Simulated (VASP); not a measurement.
Wanted: the native input for a VASP 6.6.1 run.

```yaml
Task: relaxation of cell and atoms
Functional: PBEsol
Potentials_or_basis: VASP PAW PBE potentials, release 64 (Ga_d, Sb)
Cutoff: 500 eV
k_mesh: 12 × 12 × 12
Occupations: gaussian, width 0.1 eV
Spin: no spin polarisation
Dipole_correction: no
Further_INCAR_settings: ALGO = Normal; EDIFF = 1e-07; IBRION = 2; EDIFFG = -0.002; NSW = 100; ISIF = 3
```

The structure of GaSb lies in POSCAR:

```
GaSb
1.0
    0.0000000000      3.0686043200      3.0686043200
    3.0686043200      0.0000000000      3.0686043200
    3.0686043200      3.0686043200      0.0000000000
Ga Sb
1 1
Direct
    0.0000000000      0.0000000000      0.0000000000
    0.7500000000      0.7500000000      0.7500000000
```

The input as run:

INCAR

```
SYSTEM = GaSb
ALGO = Normal
EDIFF = 1E-7
EDIFFG = -0.002
ENCUT = 500
GGA = PS
GGA_COMPAT = .FALSE.
IBRION = 2
ISIF = 3
ISMEAR = 0
LASPH = .TRUE.
LCHARG = .FALSE.
LREAL = .FALSE.
LWAVE = .FALSE.
NELM = 120
NELMIN = 4
NSW = 100
PREC = Accurate
SIGMA = 0.1
```

KPOINTS

```
k-points
0
G
  12 12 12
  0 0 0
```

Potentials or basis: VASP PAW PBE potentials, release 64 (Ga_d, Sb).

Run with:

```console
$ cat potpaw_PBE.64/Ga_d/POTCAR potpaw_PBE.64/Sb/POTCAR > POTCAR
$ mpirun -np 1 vasp_std > vasp.out
```

It gave:

```json
{
 "Relaxed volume": "28.58 Å³/atom",
 "Relaxed cell": "a = 4.324 Å, b = 4.324 Å, c = 4.324 Å, α = 60.00°, β = 60.00°, γ = 60.00°",
 "Space group after relaxing (to 0.1 Å)": "F-43m (No. 216)",
 "Energy gained by relaxing": "0.5 meV/atom",
 "Ionic steps": "3",
 "Pressure after relaxing": "0.0 GPa",
 "Band gap on the k mesh": "zero (filled and empty bands touch)"
}
```

Caveat: semilocal functionals underestimate gaps, and a narrow one can read as zero; the PAW data sets were made with another functional, which shifts forces and pressure a little; spin-orbit coupling is left out, which moves the levels of the heavy elements.

Wall time 110 s on 1 thread of Intel Xeon 8481C, with other jobs on the host, peak memory 0.22 GiB.
